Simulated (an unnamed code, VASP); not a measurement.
One calculation of Li3O2, two programs

INCAR

```
SYSTEM = Li3O2
  PREC = Accurate
  ENCUT = 750
  EDIFF = 1E-6
  ISMEAR = 0
  SIGMA = 0.1
  LREAL = .FALSE.
  LASPH = .TRUE.
  NELM = 120
  ALGO = Normal
  ISIF = 2
  LWAVE = .FALSE.
  LCHARG = .FALSE.
  GGA = PE
  NBANDS = 32
  GGA_COMPAT = .FALSE.
```

KPOINTS

```
Automatic mesh
0
G
  4 4 4
  0 0 0
```

POSCAR

```
Li3O2
1.0
    4.9055531423      0.0000000000      0.0000000000
    0.0000000000      4.9055531423      0.0000000000
    0.0000000000      0.0000000000      4.9055531423
Li O
6 4
Direct
    0.0000000000      0.5000000000      0.5000000000
    0.0000000000      0.5000000000      0.0000000000
    0.5000000000      0.0000000000      0.5000000000
    0.0000000000      0.0000000000      0.5000000000
    0.5000000000      0.0000000000      0.0000000000
    0.5000000000      0.5000000000      0.0000000000
    0.2500000000      0.2500000000      0.2500000000
    0.2500000000      0.7500000000      0.7500000000
    0.7500000000      0.7500000000      0.2500000000
    0.7500000000      0.2500000000      0.7500000000
```

Input for the unnamed code:

```yaml
crystal:
  lattice:
    - [4.9055531423, 0.0, 0.0]
    - [0.0, 4.9055531423, 0.0]
    - [0.0, 0.0, 4.9055531423]
  atoms:
    - { symbol: Li, position: [0.0, 0.5, 0.5] }
    - { symbol: Li, position: [0.0, 0.5, 0.0] }
    - { symbol: Li, position: [0.5, 0.0, 0.5] }
    - { symbol: Li, position: [0.0, 0.0, 0.5] }
    - { symbol: Li, position: [0.5, 0.0, 0.0] }
    - { symbol: Li, position: [0.5, 0.5, 0.0] }
    - { symbol: O, position: [0.25, 0.25, 0.25] }
    - { symbol: O, position: [0.25, 0.75, 0.75] }
    - { symbol: O, position: [0.75, 0.75, 0.25] }
    - { symbol: O, position: [0.75, 0.25, 0.75] }
basis:
  ecutwfc: 420
kpoints:
  mp_grid: { grid: [4, 4, 4] }
hamiltonian:
  xc: pbe
scf:
  occupations: { method: gaussian, width: 0.1 }
  lower_state_search: "off"
output:
  forces: true
  stress: true
  eigenvalues: true
```

Alike in both runs: task single point; functional PBE; k mesh 4 × 4 × 4; occupations gaussian, width 0.1 eV; no spin polarisation.

|  | VASP | unnamed code |
| --- | --- | --- |
| version | VASP 6.6.1 | unnamed code |
| potentials or method | VASP PAW PBE potentials, release 64 (Li_sv, O) | scalar-relativistic, plane waves, PAW |
| plane-wave cutoff (eV) | 750 | 420 |
| valence electrons in the cell | 42 | 42 |

```tsv
	VASP	unnamed code	unnamed code less VASP
gap on the k mesh at the Fermi level (eV)	none	none	-
pressure (GPa)	-9.7	-9.4	+0.30
```

A gap of «none» marks a metal or a gap that the smearing closes.

Cost of the runs:

- unnamed code: 3.2 s of wall time on 1 thread of an Arm Neoverse V2, started by `dft run input.yaml --threads 1 --pin off --max-ram 2560MiB --backend cpu --events-out ev --progress --plain --runs-dir out`.

Each time is that of a single run on a host shared with other jobs, which can slow it. A run may also have computed things that aren't shown. The unnamed code was a development build.
